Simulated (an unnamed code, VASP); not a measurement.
# Zn4As3: VASP beside the unnamed code

```xyz
7
Lattice="5.2020 0.0000 0.0000 0.0000 5.2020 0.0000 0.0000 0.0000 5.2020" Properties=species:S:1:pos:R:3 pbc="T T T"
Zn    2.6010    0.0000    0.0000
Zn    0.0000    2.6010    0.0000
Zn    0.0000    0.0000    2.6010
Zn    2.6010    2.6010    2.6010
As    0.0000    2.6010    2.6010
As    2.6010    0.0000    2.6010
As    2.6010    2.6010    0.0000
```

Change from the starting cell: ordered vacancies on the anion sites of rock salt (Pm-3m, No. 221).

Alike in both runs: task relaxation of cell and atoms; functional PBE; k mesh 8 × 8 × 8; occupations gaussian, width 0.1 eV; no spin polarisation.

```csv
,VASP,unnamed code
version,VASP 6.6.1,unnamed code
potentials or method,"VASP PAW PBE potentials, release 64 (Zn, As)","scalar-relativistic, plane waves, PAW"
plane-wave cutoff (eV),600,420
valence electrons in the cell,63,93
```

VASP gave:

- gap on the k mesh at the Fermi level, each at its own relaxed structure (eV): none
- relaxed volume (Å³/atom): 20.45
- relaxed length of the cell vector where the two differ most in proportion (Å): 5.231

Question: What did the unnamed code give for the same quantities?

Answer: gap on the k mesh at the Fermi level, each at its own relaxed structure (eV): none; relaxed volume (Å³/atom): 20.36; relaxed length of the cell vector where the two differ most in proportion (Å): 5.223.

A gap of «none» marks a metal or a gap that the smearing closes. VASP's potentials hold 63 valence electrons a cell and the unnamed code's 93, so a difference there can come from the potentials and not from the codes.

Cost of the runs:

- unnamed code: 91 s of wall time on 1 thread of an Arm Neoverse V1, started by `dft run input.yaml --threads 1 --pin off --max-ram 2048MiB --backend cpu --events-out ev --progress --plain --runs-dir out`.

Each time is that of a single run on a shared host, so it is rough. The unnamed code's time covers its whole relaxation, of 4 steps. The unnamed code was a development build. These times show the scale of the cost.
